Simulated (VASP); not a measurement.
# Na (P6_3/mmc) in VASP: a series of runs

Na is run at these levels: PBEsol; tasks: electric field gradients.

All numbers are computed with VASP 6.6.1; they aren't measurements. Logs are shortened: lines on timing, memory, paths and dates and some standing lists are left out, and cuts for length are marked.

## 1. The cell of the first run

Symmetry: P6_3/mmc, No. 194, hexagonal system. The conventional cell has a = 3.767 Å, b = 3.767 Å, c = 6.277 Å, α = 90.00°, β = 90.00°, γ = 120.00°. Within 4.9 Å of Na (site symmetry -6m2) lie 12 Na at 3.77 to 3.82 Å.

This isn't the form of Na at room conditions, which is bcc.

## 2. Electric field gradients, PBEsol (zz strain of +2 %)

INCAR reads:

```
PREC = Accurate ; ENCUT = 400
EDIFF = 1E-8 ; ISMEAR = -1
SIGMA = 0.05 ; LREAL = False
LASPH = True ; NELM = 120
ALGO = Normal ; ISIF = 2
LWAVE = False ; LCHARG = False
GGA = PS ; LEFG = True
NBANDS = 14 ; GGA_COMPAT = False
```

KPOINTS reads:

```
Automatic mesh
0
Gamma
  13 13 7
```

POSCAR reads:

```
Na
1.0
    3.7670009976      0.0000000000      0.0000000000
   -1.8835004988      3.2623185600      0.0000000000
    0.0000000000      0.0000000000      6.2770800000
Na
2
Direct
    0.3333333333      0.6666666667      0.2500000000
    0.6666666667      0.3333333333      0.7500000000
```

Potentials or basis: VASP PAW PBE potentials, release 64 (Na_pv).

The run is started by

```bash
$ cat potpaw_PBE.64/Na_pv/POTCAR > POTCAR
$ mpirun -np 1 vasp_std > vasp.out
```

OUTCAR:

```text
PREC = Accurate
   ENCUT = 400
   EDIFF = 1E-8
   ISMEAR = -1
   LREAL = False
   LASPH = True
   NELM = 120
   ISIF = 2
   GGA = PS

 ion  position               nearest neighbor table
   1  0.333  0.667  0.250-
   2  0.667  0.333  0.750-

  LATTYP: Found a hexagonal cell.
 ALAT       =     3.7670009976
 C/A-ratio  =     1.6663335115

  Lattice vectors:

 A1 = (   3.7670009976,   0.0000000000,   0.0000000000)
 A2 = (  -1.8835004988,   3.2623185600,   0.0000000000)
 A3 = (   0.0000000000,   0.0000000000,   6.2770800000)

Analysis of symmetry for initial positions (statically):
=====================================================================
 Subroutine PRICEL returns:
 Original cell was already a primitive cell.

 Routine SETGRP: Setting up the symmetry group for a
 hexagonal supercell.

 Subroutine GETGRP returns: Found 24 space group operations
 (whereof 12 operations were pure point group operations)
 out of a pool of 24 trial point group operations.

The static configuration has the point symmetry D_3d.
 The point group associated with its full space group is D_6h.

Analysis of symmetry for dynamics (positions and initial velocities):
=====================================================================
 Subroutine PRICEL returns:
 Original cell was already a primitive cell.

 Routine SETGRP: Setting up the symmetry group for a
 hexagonal supercell.

 Subroutine GETGRP returns: Found 24 space group operations
 (whereof 12 operations were pure point group operations)
 out of a pool of 24 trial point group operations.

The dynamic configuration has the point symmetry D_3d.
 The point group associated with its full space group is D_6h.

 Subroutine INISYM returns: Found 24 space group operations
 (whereof 12 operations are pure point group operations),
 and found     1 'primitive' translations

----------------------------------------------------------------------------------------

                                     Primitive cell

  volume of cell :      77.1400

  direct lattice vectors                    reciprocal lattice vectors
     3.767000998  0.000000000  0.000000000     0.265463163  0.153265229  0.000000000
    -1.883500499  3.262318560  0.000000000     0.000000000  0.306530457  0.000000000
     0.000000000  0.000000000  6.277080000     0.000000000  0.000000000  0.159309743

  length of vectors
     3.767000998  3.767000998  6.277080000     0.306530457  0.306530457  0.159309743

  position of ions in fractional coordinates (direct lattice)
     0.333333333  0.666666667  0.250000000
     0.666666667  0.333333333  0.750000000

  ion indices of the primitive-cell ions
   primitive index   ion index
                 1           1
                 2           2

----------------------------------------------------------------------------------------

 KPOINTS: Automatic mesh

Automatic generation of k-mesh.
 Grid dimensions read from file:
 generate k-points for:   13   13    7

 Generating k-lattice:

  Cartesian coordinates                     Fractional coordinates (reciprocal lattice)
     0.020420243  0.011789633  0.000000000     0.076923077  0.000000000  0.000000000
     0.000000000  0.023579266  0.000000000     0.000000000  0.076923077  0.000000000
     0.000000000  0.000000000  0.022758535     0.000000000  0.000000000  0.142857143

  Length of vectors
     0.023579266  0.023579266  0.022758535

  Shift w.r.t. Gamma in fractional coordinates (k-lattice)
     0.000000000  0.000000000  0.000000000

 Subroutine IBZKPT returns following result:
 ===========================================

 Found     84 irreducible k-points:

 Following reciprocal coordinates:
            Coordinates               Weight
  0.000000  0.000000  0.000000      1.000000
  0.076923  0.000000  0.000000      6.000000
  0.153846 -0.000000  0.000000      6.000000
  0.230769 -0.000000  0.000000      6.000000
  0.307692 -0.000000  0.000000      6.000000
  0.384615  0.000000  0.000000      6.000000
[... 16 lines left out ...]
  0.076923  0.000000  0.142857     12.000000
  0.153846 -0.000000  0.142857     12.000000
 [... further k-points ...]
   k-points           NKPTS =     84   k-points in BZ     NKDIM =     84   number of bands    NBANDS=     14
   number of dos      NEDOS =    301   number of ions     NIONS =      2
   total plane-waves  NPLWV =  32928
   dimension x,y,z NGX =    28 NGY =   28 NGZ =   42
   dimension x,y,z NGXF=    56 NGYF=   56 NGZF=   84
   ions per type =               2
   NGX,Y,Z   is equivalent  to a cutoff of  12.36, 12.36, 11.12 a.u.
   NGXF,Y,Z  is equivalent  to a cutoff of  24.71, 24.71, 22.25 a.u.
 SYSTEM =  unknown system
   PREC   = accura    normal or accurate (medium, high low for compatibility)
   ISTART =      0    job   : 0-new  1-cont  2-samecut
   ICHARG =      2    charge: 1-file 2-atom 10-const
   ISPIN  =      1    spin polarized calculation?
   LNONCOLLINEAR =      F non collinear calculations
   LSORBIT =      F    spin-orbit coupling
   LASPH  =      T    aspherical Exc in radial PAW
   ENCUT  =  400.0 eV  29.40 Ry    5.42 a.u.   6.14  6.14 10.24*2*pi/ulx,y,z
   NELM   =    120;   NELMIN=  2; NELMDL= -5     # of ELM steps
   EDIFF  = 0.1E-07   stopping-criterion for ELM
   LREAL  =      F    real-space projection
   EDIFFG = 0.1E-06   stopping-criterion for IOM
   NSW    =      0    number of steps for IOM
   IBRION =     -1    ionic relax: 0-MD 1-quasi-New 2-CG
   NFREE  =      0    steps in history (QN), initial steepest desc. (CG)
   ISIF   =      2    stress and relaxation
   ISYM   =      2    0-nonsym 1-usesym 2-fastsym
   POTIM  = 0.5000    time-step for ionic-motion
   TEBEG  =    0.0;   TEEND  =   0.0 temperature during run
   PSTRESS=    0.0 pullay stress
   NELECT =      14.0000    total number of electrons
   NUPDOWN=      -1.0000    fix difference up-down
   EMIN   =  10.00;   EMAX   =-10.00  energy-range for DOS
   EFERMI =   0.00;   METHOD = LEGACY
   ISMEAR =    -1;   SIGMA  =   0.05  broadening in eV -4-tet -1-fermi 0-gaus
   EFERMI_NEDOS =   21; number of points for ismear=-14 and -15
   IALGO  =     38    algorithm
   IMIX   =      4    mixing-type and parameters
     AMIX     =   0.40;   BMIX     =  1.00
     AMIX_MAG =   1.60;   BMIX_MAG =  1.00
  volume/ion in A,a.u.               =      38.57       260.28
  Fermi-wavevector in a.u.,A,eV,Ry     =   0.926882  1.751552 11.688894  0.859109
  Thomas-Fermi vector in A             =   2.052892
   LORBIT       =      0    0 simple, 1 ext, 2 COOP (PROOUT), +10 PAW based schemes
   GGA     = PS    functional components
   LHFCALC =     F    Hartree Fock is set to
   AEXX    =    0.0000 exact exchange contribution
   IVDW    =     0    specifies the selected vdW correction
   LEPSILON=     F    determine dielectric tensor
   LRPA    =     F    only Hartree local field effects (RPA)
 non-spin polarized calculation
  energy-cutoff  :      400.00
  volume of cell :       77.14
 maximum number of plane-waves:      1418
 NGX is ok and might be reduce to    28

 number of electron      14.0000020 magnetization

 Free energy of the ion-electron system (eV)
  ---------------------------------------------------
  ext. energy  EPLUGINS =         0.00000000
  ---------------------------------------------------
  free energy    TOTEN  =        -2.79508345 eV

  energy without entropy =       -2.78773682  energy(sigma->0) =       -2.79141013

 E-fermi :   0.1916     XC(G=0):  -6.3973

 val. band max:        0.1786282903   @ k =   0.3077   0.2308   0.1429
 cond. band min:       0.2641203223   @ k =   0.3846   0.1538   0.0000
 fundamental gap:      0.0854920321
 Fermi energy:         0.1916267178

 k-point     1 :       0.0000    0.0000    0.0000
  band No.  band energies     occupation
      1     -24.6440      2.00000
      2     -24.6197      2.00000
      3     -24.6197      2.00000
      4     -24.6160      2.00000
      5     -24.6160      2.00000
      6     -24.6146      2.00000
      7      -3.0008      2.00000
      8       0.6514      0.00020
      9       1.0055      0.00000
     10      10.1156      0.00000
     11      10.1156      0.00000
     12      10.4003      0.00000
     13      10.4573      0.00000
     14      10.4573      0.00000

 k-point     2 :       0.0769    0.0000    0.0000
  band No.  band energies     occupation
      1     -24.6434      2.00000
      2     -24.6210      2.00000
      3     -24.6201      2.00000
      4     -24.6172      2.00000
      5     -24.6161      2.00000
      6     -24.6148      2.00000
      7      -2.9144      2.00000
      8       0.7286      0.00004
      9       1.0900      0.00000
     10       8.5921      0.00000
     11       9.4254      0.00000
     12       9.8322      0.00000
     13      11.0019      0.00000
     14      11.2360      0.00000

 k-point     3 :       0.1538   -0.0000    0.0000
  band No.  band energies     occupation
      1     -24.6418      2.00000
      2     -24.6251      2.00000
      3     -24.6213      2.00000
      4     -24.6213      2.00000
      5     -24.6168      2.00000
      6     -24.6156      2.00000
      7      -2.6562      2.00000
      8       0.9605      0.00000
      9       1.3408      0.00000
     10       6.8666      0.00000
     11       8.7211      0.00000
     12       8.9346      0.00000
     13      10.1263      0.00000
     14      10.8076      0.00000
[... 324 lines left out ...]
 k-point    23 :       0.0769    0.0000    0.1429
  band No.  band energies     occupation
      1     -24.6420      2.00000
      2     -24.6208      2.00000
      3     -24.6199      2.00000
      4     -24.6180      2.00000
      5     -24.6163      2.00000
      6     -24.6159      2.00000
      7      -2.8341      2.00000
      8      -0.0986      1.99400
      9       2.0548      0.00000
     10       8.6337      0.00000
     11       9.4900      0.00000
     12       9.5323      0.00000
     13       9.9854      0.00000
     14      11.1879      0.00000

 k-point    24 :       0.1538   -0.0000    0.1429
  band No.  band energies     occupation
      1     -24.6406      2.00000
      2     -24.6247      2.00000
      3     -24.6220      2.00000
      4     -24.6211      2.00000
      5     -24.6170      2.00000
      6     -24.6163      2.00000
      7      -2.5763      2.00000
      8       0.1456      1.43002
      9       2.2917      0.00000
     10       6.9341      0.00000
     11       8.7874      0.00000
     12       8.8335      0.00000
     13       9.4518      0.00000
     14      10.3664      0.00000

 [... further k-points ...]

------------------------ aborting loop because EDIFF is reached ----------------------------------------

  FORCE on cell =-STRESS in cart. coord.  units (eV):
  Direction    XX          YY          ZZ          XY          YZ          ZX
  --------------------------------------------------------------------------------------
  -------------------------------------------------------------------------------------
  Total       -0.2802995     -0.2802995     -0.3158572     -0.0000000      0.0000000      0.0000000
  in kB       -5.8217443     -5.8217443     -6.5602686     -0.0000000      0.0000000      0.0000000
  external PRESSURE =      -6.0679190 kB  Pullay stress =       0.0000000 kB

 VOLUME and BASIS-vectors are now :
 -----------------------------------------------------------------------------
  energy-cutoff  :      400.00
  volume of cell :       77.14
      direct lattice vectors                 reciprocal lattice vectors
     3.767000998  0.000000000  0.000000000     0.265463163  0.153265229  0.000000000
    -1.883500499  3.262318560  0.000000000     0.000000000  0.306530457  0.000000000
     0.000000000  0.000000000  6.277080000     0.000000000  0.000000000  0.159309743

 POSITION                                       TOTAL-FORCE (eV/Angst)
 -----------------------------------------------------------------------------------
     -0.00000      2.17488      1.56927         0.000000     -0.000000      0.000000
      1.88350      1.08744      4.70781        -0.000000      0.000000      0.000000
 -----------------------------------------------------------------------------------
    total drift:                                0.000000     -0.000000      0.000000

  FREE ENERGIE OF THE ION-ELECTRON SYSTEM (eV)
  ---------------------------------------------------
  free  energy   TOTEN  =        -2.7950834453 eV

  energy  without entropy=       -2.7877368152  energy(sigma->0) =       -2.79141013

 Electric field gradients (V/A^2)
---------------------------------------------------------------------
 ion       V_xx      V_yy      V_zz      V_xy      V_xz      V_yz
---------------------------------------------------------------------
   1       0.216     0.219    -0.435     0.002    -0.000     0.000
   2       0.216     0.219    -0.435     0.002     0.000    -0.000
---------------------------------------------------------------------

 Electric field gradients after diagonalization (V/A^2)
 (convention: |V_zz| > |V_xx| > |V_yy|)
----------------------------------------------------------------------
 ion       V_xx      V_yy      V_zz     asymmetry (V_yy - V_xx)/ V_zz
----------------------------------------------------------------------
   1       0.220     0.215    -0.435       0.011
   2       0.220     0.215    -0.435       0.011
----------------------------------------------------------------------

           NMR quadrupolar parameters

 Cq : quadrupolar parameter    Cq=e*Q*V_zz/h
 eta: asymmetry parameters     (V_yy - V_xx)/ V_zz
 Q  : nuclear electric quadrupole moment in mb (millibarn)
----------------------------------------------------------------------
 ion       Cq(MHz)       eta       Q (mb)
----------------------------------------------------------------------
   1      -0.001       0.011       1.000
   2      -0.001       0.011       1.000
----------------------------------------------------------------------
```

Wall time 59 s (1 thread of Intel Xeon 8481C, shared host); peak memory 0.19 GiB.

Results:

```
Free energy                             : -2.7951 eV
Pressure                                : -0.6 GPa
Band gap on the k mesh                  : zero (bands 7 and 8 overlap by 3.36 eV)
Largest electric field gradient by atom : Na -0.4 V/Å²
```

Electric field gradients, principal values (V/Å²):
```
atom  least  middle  greatest (by size)
1 Na  0.215   0.220              -0.435
2 Na  0.215   0.220              -0.435
```

Caveat: the cell differs from its parent crystal (zz strain of +2 %); without QUAD_EFG the Cq values of the log hold for a quadrupole moment of 1 mb, not for the nuclei; the PAW data sets were made with another functional, which shifts forces and pressure a little.

(Part 1 of 2 ends here.)

The gap in the log of VASP goes by the Fermi energy; the results here count the filled bands.